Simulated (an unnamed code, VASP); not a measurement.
Two plane-wave programs on SiNi

```
Si Ni
1.0
     5.12845    0.00000    0.00000
     0.00000    3.26363    0.00000
     0.00000    0.00000    5.49477
Si Ni
4 4
Direct
  0.32001 0.75000 0.08288
  0.17999 0.25000 0.58288
  0.82001 0.75000 0.41712
  0.67999 0.25000 0.91712
  0.00823 0.25000 0.18690
  0.49177 0.75000 0.68690
  0.50823 0.25000 0.31310
  0.99177 0.75000 0.81310
```

Alike in both runs: functional LDA; k mesh 4 × 6 × 4; occupations gaussian, width 0.1 eV; no spin polarisation.

The unnamed code relaxed the structure, and its values are those at the end. VASP's run is a single point on that final structure, the one shown.

```csv
,VASP,unnamed code
version,VASP 6.6.1,unnamed code
potentials or method,"VASP PAW LDA potentials, release 64 (Si, Ni)","scalar-relativistic, plane waves, PAW"
plane-wave cutoff (eV),600,420
valence electrons in the cell,56,88
```

```tsv
	VASP	unnamed code	unnamed code less VASP
gap on the k mesh at the Fermi level (eV)	none	none	-
pressure (GPa)	0.7	0.4	-0.28
rms of the force components (eV/Å)	0.009	0.006	-0.0038
```

LDA's correlation is that of Perdew and Zunger in VASP and of Perdew and Wang (1992) in the unnamed code. A gap of «none» marks a metal or a gap that the smearing closes. VASP's potentials hold 56 valence electrons a cell and the unnamed code's 88, so a difference there can come from the potentials and not from the codes.

Cost of the runs:

|  | unnamed code | VASP |
| --- | --- | --- |
| wall time | 7.9 s | not given |
| run on | 8 threads | 1 core |
| processor | AMD EPYC 7R43 (Zen 3) | virtual AMD Turin |
| launch command | `dft run input.yaml --threads 8 --pin off --max-ram 20480MiB --backend cpu --events-out ev --progress --plain --runs-dir out` | `mpirun -np 1 vasp_std > vasp.out` |

Each run was timed once on a shared host, so it is rough. The unnamed code's time covers its whole relaxation, of 4 steps. The unnamed code was a development build. These times show the scale of the cost.
